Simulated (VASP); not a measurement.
**ZrSn2S3: single point with PBE**

Crystal: ZrSn2S3.

```
CELL_PARAMETERS angstrom
3.05053 1.76123 4.54882
-3.05053 1.76123 4.54882
0.00000 -3.52245 4.54882
ATOMIC_POSITIONS crystal
Zr 0.00000 0.00000 0.00000
Sn 0.62707 0.62707 0.62707
Sn 0.37293 0.37293 0.37293
S 0.00000 0.50000 0.00000
S 0.50000 0.00000 0.00000
S 0.00000 0.00000 0.50000
```

The cell was generated, and may not be a known phase.

```
Program             : VASP 6.6.1
Task                : single point
Functional          : PBE
Potentials or basis : VASP PAW PBE potentials, release 64 (Zr_sv, Sn_d, S)
Cutoff              : 520 eV
k mesh              : 6 × 6 × 6
Occupations         : gaussian, width 0.1 eV
Spin                : no spin polarisation
```

| Item | Value |
| --- | --- |
| Pressure | -9.1 GPa |
| Largest force | 0.307 eV/Å |
| Band gap on the k mesh | zero (bands 29 and 30 overlap by 0.72 eV) |

Forces in eV/Å, atoms in the order of the input:
```
Zr   0.000  0.000  0.000
Sn   0.000  0.000  0.307
Sn   0.000  0.000 -0.307
S    0.000  0.000  0.000
S    0.000  0.000  0.000
S    0.000  0.000  0.000
```

Stress tensor (GPa, compression positive):
```
 -4.09   0.00   0.00
  0.00  -4.09   0.00
  0.00   0.00 -19.11
```

Levels at points of the mesh, in eV from the Fermi level:
```csv
k point,band 25,band 26,band 27,band 28,band 29,band 30,band 31,band 32,band 33,band 34
"(0.00, 0.00, 0.00)",-2.66,-1.95,-1.95,-1.11,-0.03,0.41,0.41,1.08,1.08,1.12
"(0.50, 0.00, 0.00)",-2.86,-2.08,-1.55,-0.81,0.37,0.56,0.73,0.83,0.91,1.20
"(0.50, 0.50, 0.00)",-2.31,-2.04,-1.81,-0.40,0.20,0.29,0.35,0.66,1.22,1.24
"(0.50, 0.50, 0.50)",-2.03,0.05,0.06,0.36,0.36,0.62,0.62,0.94,0.94,1.42
```

Run time: 2.3 min on 1 thread of Intel(R) Xeon(R) 6975P-C (Granite Rapids), on a shared host, peak memory 0.39 GiB.

Caveat: the stress differs along the axes, from -19 to -4 GPa; spin-orbit coupling is left out, which moves the levels of the heavy elements.
